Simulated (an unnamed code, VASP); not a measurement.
One calculation of NaZr, two programs

```
Na Zr
1.0
     3.65366    0.00000    0.00000
     0.00000    3.65366    0.00000
     0.00000    0.00000    3.65366
Na Zr
1 1
Direct
  0.50000 0.50000 0.50000
  0.00000 0.00000 0.00000
```

Alike in both runs: functional PBE; k mesh 16 × 16 × 16; occupations gaussian, width 0.1 eV; no spin polarisation.

The unnamed code relaxed the structure, and its values are those at the end. VASP's run is a single point on that final structure, the one shown.

|  | VASP | unnamed code |
| --- | --- | --- |
| version | VASP 6.6.1 | unnamed code |
| potentials or method | VASP PAW PBE potentials, release 64 (Na_pv, Zr_sv) | scalar-relativistic, plane waves, PAW |
| plane-wave cutoff (eV) | 520 | 420 |
| valence electrons in the cell | 19 | 21 |

|  | VASP | unnamed code | unnamed code less VASP |
| --- | --- | --- | --- |
| gap on the k mesh at the Fermi level (eV) | none | none | - |
| pressure (GPa) | 0.0 | 0.0 | -0.03 |

A gap of «none» marks a metal or a gap that the smearing closes. VASP's potentials hold 19 valence electrons a cell and the unnamed code's 21, so a difference there can come from the potentials and not from the codes.

How long it took:

|  | unnamed code | VASP |
| --- | --- | --- |
| wall time | 19 s | not given |
| run on | 1 thread | 1 core |
| processor | Arm Neoverse V2 | Intel Xeon Platinum 8259CL (Skylake/Cascade Lake) |
| launch command | `dft run input.yaml --threads 1 --pin off --max-ram 2048MiB --backend cpu --events-out ev --progress --plain --runs-dir out` | `mpirun -np 1 vasp_std > vasp.out` |

Each run was timed once on a shared host, so it is rough. The unnamed code's time covers its whole relaxation, of 3 steps. The unnamed code was a development build. These times show the scale of the cost.
